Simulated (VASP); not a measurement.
A run of VASP 6.6.1:

File INCAR:

```
PREC = Accurate ; ENCUT = 600
EDIFF = 1E-6 ; ISMEAR = -1
SIGMA = 0.1 ; LREAL = F
LASPH = T ; NELM = 200
ALGO = Normal ; ISIF = 2
LWAVE = F ; LCHARG = F
ISPIN = 2 ; MAGMOM = 0
LORBIT = 11 ; NUPDOWN = 0.0
LMAXMIX = 4 ; GGA = PE
NBANDS = 15 ; GGA_COMPAT = F
```

Contents of KPOINTS:

```
Automatic mesh
0
Gamma
  13 13 13
```

Contents of POSCAR:

```
Ni
1.0
    0.0000000000      1.7672500000      1.7672500000
    1.7672500000      0.0000000000      1.7672500000
    1.7672500000      1.7672500000      0.0000000000
Ni
1
Direct
    0.0000000000      0.0000000000      0.0000000000
```

Potentials or basis: VASP PAW PBE potentials, release 64 (Ni).

Command:

```sh
$ cat potpaw_PBE.64/Ni/POTCAR > POTCAR
$ mpirun -np 1 vasp_std > vasp.out
```

Hardware: 1 thread of Intel(R) Xeon(R) Processor (Emerald Rapids), on a shared host.

Task: Estimate the wall time of this run.

Result: It took 22 s on 1 thread of Intel(R) Xeon(R) Processor (Emerald Rapids), with other jobs on the host, peak memory 0.15 GiB. Counts: scf iterations 11, k points 84.
